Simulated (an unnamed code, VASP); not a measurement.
## One calculation of MgO, two programs

```xyz
8
Lattice="4.1607 0.0000 0.0000 0.0000 -4.1607 0.0000 0.0000 0.0000 -4.1607" Properties=species:S:1:pos:R:3 pbc="T T T"
Mg   -0.2206   -4.3813   -4.1607
Mg    2.0804   -2.0804   -4.1607
Mg    2.0804   -4.1607   -2.0804
Mg    0.0000   -2.0804   -2.0804
O     2.0804    0.0000    0.0000
O     0.0000   -2.0804    0.0000
O     0.0000    0.0000   -2.0804
O     2.0804   -2.0804   -2.0804
```

Alike in both runs: task single point; functional LDA; k mesh 6 × 6 × 6; occupations gaussian, width 0.05 eV; no spin polarisation.

|  | VASP | unnamed code |
| --- | --- | --- |
| version | VASP 6.6.1 | unnamed code |
| potentials or method | VASP PAW LDA potentials, release 64 (Mg_sv, O) | scalar-relativistic, plane waves, PAW |
| plane-wave cutoff (eV) | 840 | 420 |
| valence electrons in the cell | 64 | 64 |

```csv
,VASP,unnamed code,unnamed code less VASP
gap on the k mesh at the Fermi level (eV),5.01,5.01,-0.006
least direct gap on the mesh (eV),5.01,5.01,-0.006
pressure (GPa),3.7,3.1,-0.53
"traceless stress, the component that is largest in VASP (GPa)",-3.08,-2.99,+0.088
rms of the force components (eV/Å),0.867,0.844,-0.0227
```

The unnamed code warns that its potentials were made for another functional, while VASP's fit it. LDA's correlation is that of Perdew and Zunger in VASP and of Perdew and Wang (1992) in the unnamed code. Atom by atom the forces differ by 0.025 eV/Å (rms over components).

Cost of the runs:

- unnamed code: 12 s of wall time on 2 threads of an Arm Neoverse N1, started by `dft run input.yaml --threads 2 --pin off --max-ram 4096MiB --backend cpu --events-out ev --progress --plain --runs-dir out`.

Each time is that of a single run on a host shared with other jobs, which can slow it. A run may also have computed things that aren't shown. The unnamed code was a development build.
